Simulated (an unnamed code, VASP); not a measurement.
One calculation of Al2O3, two programs

File INCAR:

```
PREC = Accurate
ENCUT = 600
EDIFF = 1E-6
ISMEAR = 0
SIGMA = 0.01
LREAL = False
LASPH = True
NELM = 60
ALGO = Normal
ISIF = 3
LWAVE = False
LCHARG = False
IBRION = 2
NSW = 80
EDIFFG = -0.005
```

The input KPOINTS:

```
Automatic mesh
0
Gamma
  12 12 2
```

Contents of POSCAR:

```
Al2O3
1.0
    2.8843249500      0.0000000000      0.0000000000
   -1.4421624700      2.4978986800      0.0000000000
    0.0000000000      0.0000000000      9.3367544600
Al O
2 3
Direct
    0.0000000000      0.0000000000      0.1499923304
    0.0000000000      0.0000000000      0.8500076696
    0.3333333294      0.6666666680      0.2223169195
    0.6666666686      0.3333333280      0.0000000000
    0.3333333294      0.6666666680      0.7776830805
```

Input for the unnamed code:

```yaml
crystal:
  lattice:
    - [2.88432495, 0.0, 0.0]
    - [-1.44216247, 2.49789868, 0.0]
    - [0.0, 0.0, 9.33675446]
  atoms:
    - { symbol: Al, position: [0.0, 0.0, 0.1499923304184225] }
    - { symbol: Al, position: [0.0, 0.0, 0.8500076695815775] }
    - { symbol: O, position: [0.3333333293778732, 0.6666666680011216, 0.22231691953479946] }
    - { symbol: O, position: [0.6666666686204444, 0.3333333279955134, 0.0] }
    - { symbol: O, position: [0.3333333293778732, 0.6666666680011216, 0.7776830804652005] }
basis:
  ecutwfc: 476.19925930478996
kpoints:
  mp_grid:
    grid: [12, 12, 2]
hamiltonian:
  xc: lda
  dispersion: none
scf:
  occupations:
    method: fixed
relax:
  f_tol: 0.005
  cell: {}
```

Alike in both runs: task relaxation of cell and atoms; functional LDA; k mesh 12 × 12 × 2; no spin polarisation.

|  | VASP | unnamed code |
| --- | --- | --- |
| version | VASP 6.6.1 | unnamed code |
| potentials or method | VASP PAW LDA potentials, release 64 (Al, O), cutoff 600 eV | plane waves, PAW |
| occupations | gaussian, width 0.01 eV | fixed |
| valence electrons in the cell | 24 | 24 |

|  | VASP | unnamed code | unnamed code less VASP |
| --- | --- | --- | --- |
| relaxed volume (Å³/atom) | 10.21 | 10.26 | +0.047 |
| relaxed cell length with the largest relative difference (Å) | 7.295 | 7.352 | +0.0564 |

LDA's correlation is that of Perdew and Zunger in VASP and of Perdew and Wang (1992) in the unnamed code.

Noted on VASP's run: the volume moved by over 15 %.
